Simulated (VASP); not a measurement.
# Sr (P6_3/mmc) in VASP: notebook

Sr is run at these levels: PBEsol; tasks: single point.

All numbers are computed with VASP 6.6.1; they aren't measurements. Logs are shortened: lines on timing, memory, paths and dates and some standing lists are left out, and cuts for length are marked.

### Step 1. The cell of the first run

Symmetry: P6_3/mmc, No. 194, hexagonal system. Conventional cell: a = 3.323 Å, b = 3.323 Å, c = 5.354 Å, α = 90.00°, β = 90.00°, γ = 120.00°. Sr (site symmetry -6m2) has 12 Sr at 3.29 to 3.32 Å within 4.3 Å.

This isn't the form of Sr at room conditions, which is fcc.

### Step 2. Single point, PBEsol

INCAR reads:

```
PREC = Accurate
ENCUT = 520
EDIFF = 1E-6
ISMEAR = -1
SIGMA = 0.05
LREAL = False
LASPH = True
NELM = 100
ALGO = Normal
ISIF = 2
LWAVE = False
LCHARG = False
GGA = PS
NBANDS = 17
```

KPOINTS reads:

```
Automatic mesh
0
Gamma
  13 13 7
```

POSCAR reads:

```
Sr
1.0
    3.3226450930      0.0000000000      0.0000000000
   -1.6613225465      2.8774950583      0.0000000000
    0.0000000000      0.0000000000      5.3541264760
Sr
2
Direct
    0.3333333333      0.6666666667      0.2500000000
    0.6666666667      0.3333333333      0.7500000000
```

Potentials or basis: VASP PAW PBE potentials, release 64 (Sr_sv).

The run is started by

```bash
$ cat potpaw_PBE.64/Sr_sv/POTCAR > POTCAR
$ mpirun -np 1 vasp_std > vasp.out
```

OUTCAR:

```text
PREC = Accurate
   ENCUT = 520
   EDIFF = 1E-6
   ISMEAR = -1
   LREAL = False
   LASPH = True
   NELM = 100
   ISIF = 2
   GGA = PS

 ion  position               nearest neighbor table
   1  0.333  0.667  0.250-   2 3.29   2 3.29   2 3.29   2 3.29   2 3.29   2 3.29   2 4.68   2 4.68
                             2 4.68   2 4.68   2 4.68   2 4.68
   2  0.667  0.333  0.750-   1 3.29   1 3.29   1 3.29   1 3.29   1 3.29   1 3.29   1 4.68   1 4.68
                             1 4.68   1 4.68   1 4.68   1 4.68

  LATTYP: Found a hexagonal cell.
 ALAT       =     3.3226450930
 C/A-ratio  =     1.6114048675

  Lattice vectors:

 A1 = (   3.3226450930,   0.0000000000,   0.0000000000)
 A2 = (  -1.6613225465,   2.8774950583,   0.0000000000)
 A3 = (   0.0000000000,   0.0000000000,   5.3541264760)

Analysis of symmetry for initial positions (statically):
=====================================================================
 Subroutine PRICEL returns:
 Original cell was already a primitive cell.

 Routine SETGRP: Setting up the symmetry group for a
 hexagonal supercell.

 Subroutine GETGRP returns: Found 24 space group operations
 (whereof 12 operations were pure point group operations)
 out of a pool of 24 trial point group operations.

The static configuration has the point symmetry D_3d.
 The point group associated with its full space group is D_6h.

Analysis of symmetry for dynamics (positions and initial velocities):
=====================================================================
 Subroutine PRICEL returns:
 Original cell was already a primitive cell.

 Routine SETGRP: Setting up the symmetry group for a
 hexagonal supercell.

 Subroutine GETGRP returns: Found 24 space group operations
 (whereof 12 operations were pure point group operations)
 out of a pool of 24 trial point group operations.

The dynamic configuration has the point symmetry D_3d.
 The point group associated with its full space group is D_6h.

 Subroutine INISYM returns: Found 24 space group operations
 (whereof 12 operations are pure point group operations),
 and found     1 'primitive' translations

----------------------------------------------------------------------------------------

                                     Primitive cell

  volume of cell :      51.1902

  direct lattice vectors                    reciprocal lattice vectors
     3.322645093  0.000000000  0.000000000     0.300965036  0.173762245  0.000000000
    -1.661322547  2.877495058  0.000000000     0.000000000  0.347524489  0.000000000
     0.000000000  0.000000000  5.354126476     0.000000000  0.000000000  0.186771830

  length of vectors
     3.322645093  3.322645093  5.354126476     0.347524489  0.347524489  0.186771830

  position of ions in fractional coordinates (direct lattice)
     0.333333333  0.666666667  0.250000000
     0.666666667  0.333333333  0.750000000

  ion indices of the primitive-cell ions
   primitive index   ion index
                 1           1
                 2           2

----------------------------------------------------------------------------------------

 KPOINTS: Automatic mesh

Automatic generation of k-mesh.
 Grid dimensions read from file:
 generate k-points for:   13   13    7

 Generating k-lattice:

  Cartesian coordinates                     Fractional coordinates (reciprocal lattice)
     0.023151157  0.013366327  0.000000000     0.076923077  0.000000000  0.000000000
     0.000000000  0.026732653  0.000000000     0.000000000  0.076923077  0.000000000
     0.000000000  0.000000000  0.026681690     0.000000000  0.000000000  0.142857143

  Length of vectors
     0.026732653  0.026732653  0.026681690

  Shift w.r.t. Gamma in fractional coordinates (k-lattice)
     0.000000000  0.000000000  0.000000000

 Subroutine IBZKPT returns following result:
 ===========================================

 Found     84 irreducible k-points:

 Following reciprocal coordinates:
            Coordinates               Weight
  0.000000  0.000000  0.000000      1.000000
  0.076923  0.000000  0.000000      6.000000
  0.153846  0.000000  0.000000      6.000000
  0.230769  0.000000  0.000000      6.000000
  0.307692  0.000000  0.000000      6.000000
  0.384615  0.000000  0.000000      6.000000
[... 16 lines left out ...]
  0.076923  0.000000  0.142857     12.000000
  0.153846  0.000000  0.142857     12.000000
 [... further k-points ...]
   k-points           NKPTS =     84   k-points in BZ     NKDIM =     84   number of bands    NBANDS=     17
   number of dos      NEDOS =    301   number of ions     NIONS =      2
   total plane-waves  NPLWV =  31360
   dimension x,y,z NGX =    28 NGY =   28 NGZ =   40
   dimension x,y,z NGXF=    56 NGYF=   56 NGZF=   80
   ions per type =               2
   NGX,Y,Z   is equivalent  to a cutoff of  14.01, 14.01, 12.42 a.u.
   NGXF,Y,Z  is equivalent  to a cutoff of  28.02, 28.02, 24.84 a.u.
 SYSTEM =  unknown system
   PREC   = accura    normal or accurate (medium, high low for compatibility)
   ISTART =      0    job   : 0-new  1-cont  2-samecut
   ICHARG =      2    charge: 1-file 2-atom 10-const
   ISPIN  =      1    spin polarized calculation?
   LNONCOLLINEAR =      F non collinear calculations
   LSORBIT =      F    spin-orbit coupling
   LASPH  =      T    aspherical Exc in radial PAW
   ENCUT  =  520.0 eV  38.22 Ry    6.18 a.u.   6.18  6.18  9.96*2*pi/ulx,y,z
   NELM   =    100;   NELMIN=  2; NELMDL= -5     # of ELM steps
   EDIFF  = 0.1E-05   stopping-criterion for ELM
   LREAL  =      F    real-space projection
   EDIFFG = 0.1E-04   stopping-criterion for IOM
   NSW    =      0    number of steps for IOM
   IBRION =     -1    ionic relax: 0-MD 1-quasi-New 2-CG
   NFREE  =      0    steps in history (QN), initial steepest desc. (CG)
   ISIF   =      2    stress and relaxation
   ISYM   =      2    0-nonsym 1-usesym 2-fastsym
   POTIM  = 0.5000    time-step for ionic-motion
   TEBEG  =    0.0;   TEEND  =   0.0 temperature during run
   PSTRESS=    0.0 pullay stress
   NELECT =      20.0000    total number of electrons
   NUPDOWN=      -1.0000    fix difference up-down
   EMIN   =  10.00;   EMAX   =-10.00  energy-range for DOS
   EFERMI =   0.00;   METHOD = LEGACY
   ISMEAR =    -1;   SIGMA  =   0.05  broadening in eV -4-tet -1-fermi 0-gaus
   EFERMI_NEDOS =   21; number of points for ismear=-14 and -15
   IALGO  =     38    algorithm
   IMIX   =      4    mixing-type and parameters
     AMIX     =   0.40;   BMIX     =  1.00
     AMIX_MAG =   1.60;   BMIX_MAG =  1.00
  volume/ion in A,a.u.               =      25.60       172.72
  Fermi-wavevector in a.u.,A,eV,Ry     =   1.196802  2.261629 19.488113  1.432336
  Thomas-Fermi vector in A             =   2.332733
   LORBIT       =      0    0 simple, 1 ext, 2 COOP (PROOUT), +10 PAW based schemes
   GGA     = PS    functional components
   LHFCALC =     F    Hartree Fock is set to
   AEXX    =    0.0000 exact exchange contribution
   IVDW    =     0    specifies the selected vdW correction
   LEPSILON=     F    determine dielectric tensor
   LRPA    =     F    only Hartree local field effects (RPA)
 non-spin polarized calculation
  energy-cutoff  :      520.00
  volume of cell :       51.19
 maximum number of plane-waves:      1392
 NGX is ok and might be reduce to    28

 number of electron      20.0000000 magnetization

 Free energy of the ion-electron system (eV)
  ---------------------------------------------------
  ext. energy  EPLUGINS =         0.00000000
  ---------------------------------------------------
  free energy    TOTEN  =        -1.20180382 eV

  energy without entropy =       -1.18654362  energy(sigma->0) =       -1.19417372

 E-fermi :   4.8593     XC(G=0): -10.2709

 val. band max:        4.8522187241   @ k =   0.4615   0.0000   0.1429
 cond. band min:       4.8691587657   @ k =   0.1538   0.1538   0.0000
 fundamental gap:      0.0169400417
 Fermi energy:         4.8593349153

 k-point     1 :       0.0000    0.0000    0.0000
  band No.  band energies     occupation
      1     -30.7533      2.00000
      2     -30.3897      2.00000
      3     -13.8778      2.00000
      4     -12.0678      2.00000
      5     -12.0678      2.00000
      6     -11.8059      2.00000
[... 9 lines left out ...]
     16       8.8189      0.00000
     17       9.7310      0.00000

 k-point     2 :       0.0769    0.0000    0.0000
  band No.  band energies     occupation
      1     -30.7367      2.00000
      2     -30.3820      2.00000
      3     -13.8405      2.00000
      4     -12.1663      2.00000
      5     -12.0981      2.00000
      6     -11.9081      2.00000
[... 9 lines left out ...]
     16       9.0016      0.00000
     17       9.4143      0.00000

 k-point     3 :       0.1538    0.0000    0.0000
  band No.  band energies     occupation
      1     -30.6897      2.00000
      2     -30.3611      2.00000
      3     -13.7323      2.00000
      4     -12.4350      2.00000
      5     -12.1776      2.00000
      6     -12.1756      2.00000
[... 9 lines left out ...]
     16       8.9672      0.00000
     17       9.0065      0.00000

 k-point     4 :       0.2308    0.0000    0.0000
  band No.  band energies     occupation
      1     -30.6203      2.00000
      2     -30.3337      2.00000
      3     -13.5643      2.00000
      4     -12.8026      2.00000
      5     -12.5211      2.00000
      6     -12.2821      2.00000
[... 9 lines left out ...]
     16       9.4957      0.00000
     17       9.6878      0.00000
[... 343 lines left out ...]
      1     -30.7361      2.00000
      2     -30.4086      2.00000
      3     -13.7873      2.00000
      4     -12.0551      2.00000
      5     -12.0551      2.00000
      6     -11.8962      2.00000
[... 9 lines left out ...]
     16       8.6494      0.00000
     17      10.0352      0.00000

 k-point    23 :       0.0769    0.0000    0.1429
  band No.  band energies     occupation
      1     -30.7199      2.00000
      2     -30.4004      2.00000
      3     -13.7541      2.00000
      4     -12.1512      2.00000
      5     -12.0844      2.00000
      6     -11.9903      2.00000
[... 9 lines left out ...]
     16       8.8105      0.00000
     17       9.8486      0.00000

 k-point    24 :       0.1538    0.0000    0.1429
  band No.  band energies     occupation
      1     -30.6741      2.00000
      2     -30.3781      2.00000
      3     -13.6601      2.00000
      4     -12.4139      2.00000
      5     -12.2466      2.00000
      6     -12.1618      2.00000
[... 9 lines left out ...]
     16       9.1593      0.00000
     17       9.6803      0.00000

 [... further k-points ...]

------------------------ aborting loop because EDIFF is reached ----------------------------------------

  FORCE on cell =-STRESS in cart. coord.  units (eV):
  Direction    XX          YY          ZZ          XY          YZ          ZX
  --------------------------------------------------------------------------------------
  -------------------------------------------------------------------------------------
  Total        7.4433195      7.4433195      7.4455685      0.0000000     -0.0000000      0.0000000
  in kB      232.9646771    232.9646771    233.0350667      0.0000000     -0.0000000      0.0000000
  external PRESSURE =     232.9881403 kB  Pullay stress =       0.0000000 kB

 VOLUME and BASIS-vectors are now :
 -----------------------------------------------------------------------------
  energy-cutoff  :      520.00
  volume of cell :       51.19
      direct lattice vectors                 reciprocal lattice vectors
     3.322645093  0.000000000  0.000000000     0.300965036  0.173762245  0.000000000
    -1.661322547  2.877495058  0.000000000     0.000000000  0.347524489  0.000000000
     0.000000000  0.000000000  5.354126476     0.000000000  0.000000000  0.186771830

 POSITION                                       TOTAL-FORCE (eV/Angst)
 -----------------------------------------------------------------------------------
     -0.00000      1.91833      1.33853         0.000000     -0.000000      0.000000
      1.66132      0.95917      4.01559        -0.000000      0.000000      0.000000
 -----------------------------------------------------------------------------------
    total drift:                               -0.000000      0.000000     -0.000000

  FREE ENERGIE OF THE ION-ELECTRON SYSTEM (eV)
  ---------------------------------------------------
  free  energy   TOTEN  =        -1.2018038161 eV

  energy  without entropy=       -1.1865436166  energy(sigma->0) =       -1.19417372
```

It took 26 s on 1 thread of Intel Xeon 8481C, shared host; peak memory 0.21 GiB.

What came out:

```yaml
Free_energy: -1.2018 eV
Pressure: 23.3 GPa
Band_gap_on_the_k_mesh: zero (bands 10 and 11 overlap by 1.19 eV)
```

Caveat: the cell stands under pressure; the PAW data sets were made with another functional, which shifts forces and pressure a little.

[end of part 1 of 2]
